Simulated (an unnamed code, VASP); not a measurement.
# Zn: VASP beside the unnamed code

```xyz
2
Lattice="2.6491 0.0000 0.0000 -1.3245 2.2942 0.0000 0.0000 0.0000 5.1251" Properties=species:S:1:pos:R:3 pbc="T T T"
Zn    0.0000    1.5294    1.2813
Zn    1.3245    0.7647    3.8438
```

Alike in both runs: task relaxation of cell and atoms; functional PBE; k mesh 24 × 24 × 12; occupations gaussian, width 0.1 eV; no spin polarisation.

|  | VASP | unnamed code |
| --- | --- | --- |
| version | VASP 6.6.1 | unnamed code |
| potentials or method | VASP PAW PBE potentials, release 64 (Zn) | scalar-relativistic, plane waves, PAW |
| plane-wave cutoff (eV) | 600 | 420 |
| valence electrons in the cell | 24 | 24 |

```tsv
	VASP	unnamed code	unnamed code less VASP
gap on the k mesh at the Fermi level, each at its own relaxed structure (eV)	none	none	-
relaxed volume (Å³/atom)	15.28	15.24	-0.046
relaxed length of the cell vector where the two differ most in proportion (Å)	2.648	2.644	-0.0036
```

A gap of «none» marks a metal or a gap that the smearing closes.

Cost of the runs:

|  | VASP | unnamed code |
| --- | --- | --- |
| wall time | not given | 123 s |
| run on | 1 core | 1 thread |
| processor | Intel Xeon Platinum 8488C (Sapphire Rapids) | Intel Xeon at 2.5 GHz (Skylake/Cascade Lake) |
| launch command | `mpirun -np 1 vasp_std > vasp.out` | `dft run input.yaml --threads 1 --pin off --max-ram 2560MiB --backend cpu --events-out ev --progress --plain --runs-dir out` |

Each run was timed once on a host shared with other jobs, which can slow it. The unnamed code's time covers its whole relaxation, of 5 steps. The unnamed code was a development build.
